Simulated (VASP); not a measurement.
Sb3S5: single point with PBE

The system is Sb3S5.

```
CELL_PARAMETERS angstrom
3.68880 -4.25937 0.00000
3.68880 4.25937 0.00000
0.00000 0.00000 9.42719
ATOMIC_POSITIONS crystal
Sb 0.50000 0.00000 0.50000
Sb 0.00000 0.50000 0.50000
Sb 0.00000 0.00000 0.50000
S 0.50000 0.50000 0.34901
S 0.50000 0.50000 0.65099
S 0.50000 0.50000 0.85613
S 0.50000 0.50000 0.14387
S 0.00000 0.00000 0.00000
```

The cell was generated, and may not be a known phase.

```yaml
Program: VASP 6.6.1
Task: single point
Functional: PBE
Potentials_or_basis: VASP PAW PBE potentials, release 64 (Sb, S)
Cutoff: 500 eV
k_mesh: 4 × 4 × 2
Occupations: gaussian, width 0.2 eV
Spin: no spin polarisation
Dipole_correction: no
Further_INCAR_settings: ALGO = Normal; EDIFF = 1e-06; NBANDS = 32
```

The pressure is 0.2 GPa. The largest force is 0.245 eV/Å and the band gap on the k mesh is zero (an odd number of electrons rules out a gap without spin polarisation).

Forces in eV/Å, atoms in the order of the input:
```
Sb   0.000  0.000  0.000
Sb   0.000  0.000  0.000
Sb   0.000  0.000  0.000
S    0.000  0.000 -0.218
S    0.000  0.000  0.218
S    0.000  0.000 -0.245
S    0.000  0.000  0.245
S    0.000  0.000  0.000
```

Stress tensor (GPa, compression positive):
```
 0.40  0.00  0.00
 0.00  0.63  0.00
 0.00  0.00 -0.34
```

Levels at points of the mesh, in eV from the Fermi level:
| k point | band 19 | band 20 | band 21 | band 22 | band 23 | band 24 | band 25 | band 26 | band 27 | band 28 |
| --- | --- | --- | --- | --- | --- | --- | --- | --- | --- | --- |
| (0.00, 0.00, 0.00) | -1.27 | -0.14 | -0.05 | -0.02 | 0.12 | 0.27 | 0.28 | 2.14 | 2.23 | 2.26 |
| (0.50, 0.00, 0.00) | -0.40 | -0.38 | -0.38 | -0.27 | -0.13 | 0.22 | 0.65 | 1.30 | 1.78 | 2.19 |
| (0.50, 0.50, 0.00) | -0.64 | -0.43 | -0.04 | 0.03 | 0.04 | 0.31 | 1.00 | 1.37 | 1.54 | 1.57 |
| (0.00, 0.00, 0.50) | -0.84 | -0.55 | -0.52 | -0.25 | -0.02 | 0.00 | 0.34 | 2.19 | 2.51 | 3.07 |
| (0.50, 0.00, 0.50) | -0.48 | -0.43 | -0.30 | -0.21 | -0.10 | -0.09 | 0.13 | 1.42 | 2.05 | 2.09 |
| (0.50, 0.50, 0.50) | -0.25 | -0.21 | -0.12 | -0.04 | 0.03 | 0.07 | 1.00 | 1.20 | 1.48 | 1.54 |

It took 110 s on 1 thread of Intel Xeon 8481C, with other jobs on the host, peak memory 0.39 GiB.

Caveat: spin-orbit coupling is left out, which moves the levels of the heavy elements; an odd number of electrons without spin polarisation forces a metal; a magnetic or distorted state may lie lower.
